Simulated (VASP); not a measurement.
# Al11Zn8Ga5O32 (P1) in VASP: single point with HSE06

Aim: the single point of Al11Zn8Ga5O32 with HSE06.

All numbers are computed with VASP 6.6.1; they aren't measurements. Logs are shortened: lines on timing, memory, paths and dates and some standing lists are left out, and cuts for length are marked.

## Step 1: The cell of the first run

The typed cell holds 56 atoms: a = 8.170 Å, b = 8.170 Å, c = 8.170 Å, α = 90.00°, β = 90.00°, γ = 90.00°.

## Step 2: Single point, HSE06

Input file POSCAR:

```
Al11Zn8Ga5O32
1.0
    8.1696720000      0.0000000000      0.0000000000
    0.0000000000      8.1696720000      0.0000000000
    0.0000000000      0.0000000000      8.1696720000
Zn Al O Ga
8 11 32 5
Direct
    0.8797990000      0.3732720000      0.3738770000
    0.3708550000      0.8751930000      0.3738240000
    0.3704060000      0.3732620000      0.8757820000
    0.1265900000      0.1243160000      0.1257440000
    0.8800200000      0.8753130000      0.8759600000
    0.6245490000      0.6262050000      0.1260020000
    0.6246400000      0.1243490000      0.6237620000
    0.1266000000      0.6259500000      0.6241120000
    0.4957120000      0.0008450000      0.0008450000
    0.0038680000      0.5002820000      0.0005210000
    0.2489360000      0.7507540000      0.0014470000
    0.0022640000      0.9987870000      0.5013760000
    0.2488160000      0.2481580000      0.4987910000
    0.2488090000      0.4986980000      0.2483630000
    0.4956840000      0.2486940000      0.2487240000
    0.7541750000      0.7504870000      0.4991900000
    0.2488270000      0.0012460000      0.7508450000
    0.0022710000      0.7482560000      0.2509120000
    0.0037710000      0.2492210000      0.7493820000
    0.5054660000      0.0150850000      0.2344460000
    0.7314250000      0.2399430000      0.2414120000
    0.5063500000      0.2345730000      0.0149700000
    0.7315310000      0.0079660000      0.0094110000
    0.0157420000      0.5129760000      0.2351020000
    0.2356600000      0.7340580000      0.2363140000
    0.0153080000      0.7361070000      0.0157040000
    0.2368570000      0.5155150000      0.0139970000
    0.0157730000      0.0147210000      0.7367520000
    0.2364590000      0.2354030000      0.7338610000
    0.0151480000      0.2340820000      0.5137060000
    0.2359480000      0.0130400000      0.5152900000
    0.2619570000      0.2638000000      0.2643230000
    0.4825220000      0.4830300000      0.2551690000
    0.4829730000      0.2562650000      0.4829120000
    0.2573410000      0.4835590000      0.4828910000
    0.5115110000      0.5107400000      0.7388490000
    0.7429120000      0.7419070000      0.7326310000
    0.5184440000      0.7420990000      0.5076330000
    0.7430580000      0.5169790000      0.5077840000
    0.7680190000      0.7571370000      0.2658210000
    0.9932370000      0.9835680000      0.2660920000
    0.9887130000      0.7638720000      0.4857420000
    0.7678480000      0.9840820000      0.4926890000
    0.7697400000      0.2592140000      0.7581150000
    0.9966820000      0.4838180000      0.7659780000
    0.9938530000      0.2647920000      0.9848960000
    0.7697350000      0.4918740000      0.9907650000
    0.2577410000      0.7667900000      0.7661230000
    0.4826950000      0.9943720000      0.7663610000
    0.4831940000      0.7665240000      0.9931990000
    0.2616230000      0.9854020000      0.9859190000
    0.7502330000      0.2498790000      0.9997970000
    0.7491740000      0.9983800000      0.2511970000
    0.5002390000      0.4994030000      0.4967480000
    0.7548730000      0.5009500000      0.7488720000
    0.5003380000      0.7529160000      0.7501480000
```

Input file INCAR.step1:

```
ALGO = Normal
EDIFF = 1E-5
ENCUT = 520
GGA = PE
ISIF = 2
ISMEAR = -1
LASPH = True
LREAL = Auto
LWAVE = True
NBANDS = 227
NCORE = 4
NELM = 100
PREC = Accurate
SIGMA = 0.05
```

Input file INCAR.step2:

```
ALGO = Normal
EDIFF = 1E-7
ENCUT = 520
GGA = PE
HFSCREEN = 0.2079
ISIF = 2
ISMEAR = -1
ISTART = 1
LASPH = True
LCHARG = True
LELF = True
LHFCALC = True
LREAL = Auto
LVHAR = True
LWAVE = False
NBANDS = 227
NCORE = 4
NELM = 100
PREC = Accurate
PRECFOCK = Fast
SIGMA = 0.05
```

Input file KPOINTS:

```
k-points
0
Gamma
  1 1 1
```

Potentials or basis: VASP PAW PBE potentials, release 64 (Zn, Al, O, Ga_d).

Command:

```
> cat potpaw_PBE.64/Zn/POTCAR potpaw_PBE.64/Al/POTCAR potpaw_PBE.64/O/POTCAR potpaw_PBE.64/Ga_d/POTCAR > POTCAR
> cp INCAR.step1 INCAR
> mpirun -np 4 vasp_gam > vasp.out
> cp INCAR.step2 INCAR
> mpirun -np 4 vasp_gam > vasp.out
```

OUTCAR:

```text
EDIFF = 1E-7
   ENCUT = 520
   GGA = PE
   HFSCREEN = 0.2079
   ISIF = 2
   ISMEAR = -1
   ISTART = 1
   LASPH = True
   LHFCALC = True
   LREAL = Auto
   NELM = 100
   PREC = Accurate
   PRECFOCK = Fast

 ion  position               nearest neighbor table
   1  0.880  0.373  0.374-  30 1.95  24 1.95  39 1.96  21 1.96
   2  0.371  0.875  0.374-  25 1.95  20 1.95  31 1.95  38 1.96
   3  0.370  0.373  0.876-  29 1.95  22 1.95  27 1.95  36 1.96
   4  0.127  0.124  0.126-  32 1.95  51 1.95  46 1.95  41 1.96
   5  0.880  0.875  0.876-  37 1.95  26 1.95  28 1.95  23 1.96
   6  0.625  0.626  0.126-  40 1.96  50 1.96  33 1.96  47 1.96
   7  0.625  0.124  0.624-  44 1.96  34 1.96  43 1.96  49 1.96
   8  0.127  0.626  0.624-  42 1.95  48 1.95  45 1.95  35 1.96
   9  0.496  0.001  0.001-  20 1.91  22 1.91  50 1.92  49 1.92  51 1.92  23 1.93  15 2.86  11 2.87
                            17 2.87  56 2.88  52 2.91  53 2.91
  10  0.004  0.500  0.001-  27 1.91  47 1.92  24 1.92  45 1.92  46 1.93  26 1.93  14 2.85  11 2.86
                            18 2.88  55 2.89  19 2.90  52 2.91
  11  0.249  0.751  0.001-  26 1.92  50 1.92  51 1.92  25 1.93  27 1.93  48 1.93  10 2.86  18 2.87
                             9 2.87  14 2.88  17 2.89  56 2.90
  12  0.002  0.999  0.501-  31 1.92  43 1.92  42 1.93  41 1.93  30 1.93  28 1.93  13 2.86  17 2.87
                            16 2.87  19 2.88  18 2.89  53 2.91
  13  0.249  0.248  0.499-  30 1.92  34 1.92  32 1.92  29 1.93  31 1.93  35 1.93  19 2.86  12 2.86
[... 43 lines left out ...]
  50  0.483  0.767  0.993-   9 1.92  11 1.92   6 1.96  56 1.99
  51  0.262  0.985  0.986-   9 1.92  11 1.92  17 1.93   4 1.95
  52  0.750  0.250  1.000-  21 1.98  44 1.98  23 1.98  47 1.98  46 2.00  22 2.00  55 2.90  53 2.91
                            15 2.91   9 2.91  19 2.91  10 2.91
  53  0.749  0.998  0.251-  21 1.98  40 1.98  23 1.98  43 1.98  20 2.00  41 2.00  16 2.86  52 2.91
                            18 2.91  12 2.91  15 2.91   9 2.91
  54  0.500  0.499  0.497-  36 1.98  33 1.98  38 1.99  39 1.99  35 1.99  34 1.99  15 2.88  14 2.89
                            13 2.90  16 2.92
  55  0.755  0.501  0.749-  37 1.98  39 1.98  44 1.98  47 1.98  45 1.99  36 1.99  16 2.88  19 2.89
                            10 2.89  52 2.90
  56  0.500  0.753  0.750-  49 1.98  36 1.98  38 1.99  37 1.99  48 1.99  50 1.99   9 2.88  17 2.89
                            11 2.90  16 2.92

  LATTYP: Found a simple cubic cell.
 ALAT       =     8.1696720000

  Lattice vectors:

 A1 = (   8.1696720000,   0.0000000000,   0.0000000000)
 A2 = (   0.0000000000,   8.1696720000,   0.0000000000)
 A3 = (   0.0000000000,   0.0000000000,   8.1696720000)

Analysis of symmetry for initial positions (statically):
=====================================================================
 Subroutine PRICEL returns:
 Original cell was already a primitive cell.

[... 224 lines left out ...]
     AMIX     =   0.40;   BMIX     =  1.00
     AMIX_MAG =   1.60;   BMIX_MAG =  1.00
  volume/ion in A,a.u.               =       9.74        65.71
  Fermi-wavevector in a.u.,A,eV,Ry     =   1.459036  2.757178 28.963889  2.128786
  Thomas-Fermi vector in A             =   2.575650
   LORBIT       =      0    0 simple, 1 ext, 2 COOP (PROOUT), +10 PAW based schemes
   GGA     = PE    functional components
   LHFCALC =     T    Hartree Fock is set to
   PRECFOCK=fast      Normal, Fast or Accurate (Low or Medium for compatibility)
   ENCUT4O =  -1.0   cutoff for four orbital integrals eV
   NKREDX  =     1    reduce k-point grid by
   NKREDY  =     1    reduce k-point grid by
   NKREDZ  =     1    reduce k-point grid by
   AEXX    =    0.2500 exact exchange contribution
   HFSCREEN=    0.2079 screening length (either q_TF or 0.3 A-1)
   HFSCREENC=   0.2079 screening length for correlation (either q_TF or 0.3 A-1)
   ENCUTFOCK=  -1.0 apply spherical cutoff to Coloumb kernel
   IVDW    =     0    specifies the selected vdW correction
   LEPSILON=     F    determine dielectric tensor
   LRPA    =     F    only Hartree local field effects (RPA)
 non-spin polarized calculation
  energy-cutoff  :      520.00
  volume of cell :      545.27
 maximum number of plane-waves:      7386
 NGX is ok and might be reduce to    64

 number of electron     386.0000100 magnetization

 Free energy of the ion-electron system (eV)
  ---------------------------------------------------
  ext. energy  EPLUGINS =         0.00000000
  ---------------------------------------------------
  free energy    TOTEN  =      -436.58327099 eV

  energy without entropy =     -436.58327099  energy(sigma->0) =     -436.58327099

 E-fermi :   3.8663     XC(G=0):  -9.4171

 val. band max:        2.5897414534   @ k =   0.0000   0.0000   0.0000
 cond. band min:       8.0289986175   @ k =   0.0000   0.0000   0.0000
 fundamental gap:      5.4392571641
 Fermi energy:         3.8663339813

 k-point     1 :       0.0000    0.0000    0.0000
  band No.  band energies     occupation
      1     -17.8510      2.00000
      2     -17.0644      2.00000
      3     -17.0457      2.00000
      4     -17.0395      2.00000
      5     -17.0275      2.00000
      6     -17.0224      2.00000
[... 197 lines left out ...]
    204      11.8824      0.00000
    205      12.6088      0.00000
 [bands above 205 left out]

------------------------ aborting loop because EDIFF is reached ----------------------------------------

  FORCE on cell =-STRESS in cart. coord.  units (eV):
  Direction    XX          YY          ZZ          XY          YZ          ZX
  --------------------------------------------------------------------------------------
  -------------------------------------------------------------------------------------
  Total       -1.6863978     -1.8997127     -1.8620762     -0.7597591     -0.6601314      1.1129340
  in kB       -4.9551492     -5.5819335     -5.4713458     -2.2324032     -1.9396668      3.2701383
  external PRESSURE =      -5.3361428 kB  Pullay stress =       0.0000000 kB

 VOLUME and BASIS-vectors are now :
 -----------------------------------------------------------------------------
  energy-cutoff  :      520.00
  volume of cell :      545.27
      direct lattice vectors                 reciprocal lattice vectors
     8.169672000  0.000000000  0.000000000     0.122403935  0.000000000  0.000000000
     0.000000000  8.169672000  0.000000000     0.000000000  0.122403935  0.000000000
     0.000000000  0.000000000  8.169672000     0.000000000  0.000000000  0.122403935

 POSITION                                       TOTAL-FORCE (eV/Angst)
 -----------------------------------------------------------------------------------
      7.18767      3.04951      3.05445         0.030044      0.046328      0.004958
      3.02976      7.15004      3.05402        -0.007952      0.037095     -0.003295
      3.02610      3.04943      7.15485        -0.018499      0.022236      0.005801
      1.03420      1.01562      1.02729         0.014140     -0.032072      0.001709
      7.18947      7.15102      7.15631         0.022601      0.028121     -0.014462
      5.10236      5.11589      1.02940        -0.001828     -0.020389      0.011756
[... 48 lines left out ...]
      6.16706      4.09260      6.11804         0.048321      0.007091     -0.003791
      4.08760      6.15108      6.12846        -0.016053      0.052708      0.034639
 -----------------------------------------------------------------------------------
    total drift:                                0.005483      0.007130     -0.002079

  FREE ENERGIE OF THE ION-ELECTRON SYSTEM (eV)
  ---------------------------------------------------
  free  energy   TOTEN  =      -436.5832709908 eV

  energy  without entropy=     -436.5832709907  energy(sigma->0) =     -436.58327099
```

Run time: 12 min. Hardware: 4 MPI ranks of Oxide Virtual Turin-like, shared host; peak memory 0.35 GiB.

Results:

```
Free energy            : -436.5833 eV
Pressure               : -0.5 GPa
Largest force          : 0.331 eV/Å
Band gap on the k mesh : 5.44 eV
```

Forces in eV/Å, atoms in the order of the input:
```
Zn   0.030  0.046  0.005
Zn  -0.008  0.037 -0.003
Zn  -0.018  0.022  0.006
Zn   0.014 -0.032  0.002
Zn   0.023  0.028 -0.014
Zn  -0.002 -0.020  0.012
Zn  -0.009 -0.050 -0.002
Zn  -0.022 -0.023 -0.006
Al  -0.039  0.002  0.004
Al   0.039  0.026  0.022
Al  -0.020  0.002  0.018
Al   0.016 -0.009  0.032
Al  -0.020 -0.026  0.000
Al  -0.027  0.000 -0.023
Al  -0.040 -0.014 -0.008
Al   0.042  0.020 -0.012
Al  -0.021  0.018 -0.002
Al   0.017 -0.027  0.006
Al   0.041 -0.021 -0.020
O    0.167  0.194 -0.203
O   -0.168 -0.161 -0.141
O    0.160 -0.191  0.187
O   -0.172  0.159  0.180
O    0.194  0.146 -0.206
O   -0.146 -0.161 -0.123
O    0.146 -0.166  0.161
O   -0.199  0.165  0.176
O    0.189  0.178 -0.170
O   -0.152 -0.155 -0.151
O    0.151 -0.181  0.133
O   -0.192  0.144  0.177
O    0.133  0.161  0.144
O   -0.179 -0.171  0.183
O   -0.141  0.177 -0.150
O    0.187 -0.129 -0.149
O    0.157  0.139 -0.149
O   -0.154 -0.178 -0.183
O    0.153 -0.157  0.128
O   -0.171  0.172  0.164
O    0.159  0.166  0.163
O   -0.162 -0.142  0.152
O   -0.138  0.179 -0.160
O    0.181 -0.176 -0.179
O    0.177  0.179  0.143
O   -0.160 -0.186  0.189
O   -0.155  0.159 -0.150
O    0.179 -0.161 -0.189
O    0.149  0.153  0.132
O   -0.206 -0.159  0.204
O   -0.165  0.178 -0.155
O    0.185 -0.155 -0.174
Ga  -0.013  0.004 -0.006
Ga  -0.006 -0.033  0.029
Ga  -0.015 -0.030 -0.051
Ga   0.048  0.007 -0.004
Ga  -0.016  0.053  0.035
```

Levels at points of the mesh, in eV from the valence-band top:
| k point | band 190 | band 191 | band 192 | band 193 | band 194 | band 195 | band 196 | band 197 |
| --- | --- | --- | --- | --- | --- | --- | --- | --- |
| (0.00, 0.00, 0.00) | -0.18 | -0.01 | 0.00 | 0.00 | 5.44 | 8.16 | 8.55 | 8.57 |

Caveat: the k points lie up to 0.77 Å⁻¹ apart; the PAW data sets were made with another functional, which shifts forces and pressure a little. A k mesh can miss the band edges.
